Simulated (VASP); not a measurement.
A run of VASP 6.6.1 is set up as follows.

File INCAR:

```
SYSTEM = Si6Sn
ALGO = Normal
EDIFF = 1E-6
ENCUT = 500
GGA = PE
GGA_COMPAT = .False.
ISIF = 2
ISMEAR = 0
LASPH = .True.
LCHARG = .False.
LREAL = .False.
LWAVE = .False.
NBANDS = 28
NELM = 120
PREC = Accurate
SIGMA = 0.2
```

Contents of KPOINTS:

```
k-points
0
Gamma
  4 4 3
  0 0 0
```

File POSCAR:

```
Si6Sn
1.0
    5.3827593806      0.0000000028      0.0000000000
   -2.6913796927      4.6616063647      0.0000000000
    0.0000000000      0.0000000000      4.9128856452
Si Sn
6 1
Direct
    0.5000208273      0.0000000000      0.2509287645
    0.0000000000      0.5000208273      0.2509287645
    0.4999791727      0.4999791727      0.2509287645
    0.0000000000      0.4999791727      0.7490712355
    0.4999791727      0.0000000000      0.7490712355
    0.5000208273      0.5000208273      0.7490712355
    0.0000000000      0.0000000000      0.0000000000
```

Potentials or basis: VASP PAW PBE potentials, release 64 (Si, Sn_d).

Command:

```sh
$ cat potpaw_PBE.64/Si/POTCAR potpaw_PBE.64/Sn_d/POTCAR > POTCAR
$ mpirun -np 1 vasp_std > vasp.out
```

Question: Estimate the largest force.

Answer: 0.014 eV/Å.

Question: Predict the pressure.

Answer: -0.2 GPa.

Stress tensor (GPa, compression positive):
```
-0.28  0.00  0.00
 0.00 -0.28  0.00
 0.00  0.00 -0.04
```

Caveat: the k points lie up to 0.43 Å⁻¹ apart, too coarse for converged energies and pressures of a metal.

The PBE single point behind this (7 atoms in its input) took 25 s on one MPI rank of Intel Xeon 8481C. The host was shared with other jobs, which can slow a run.
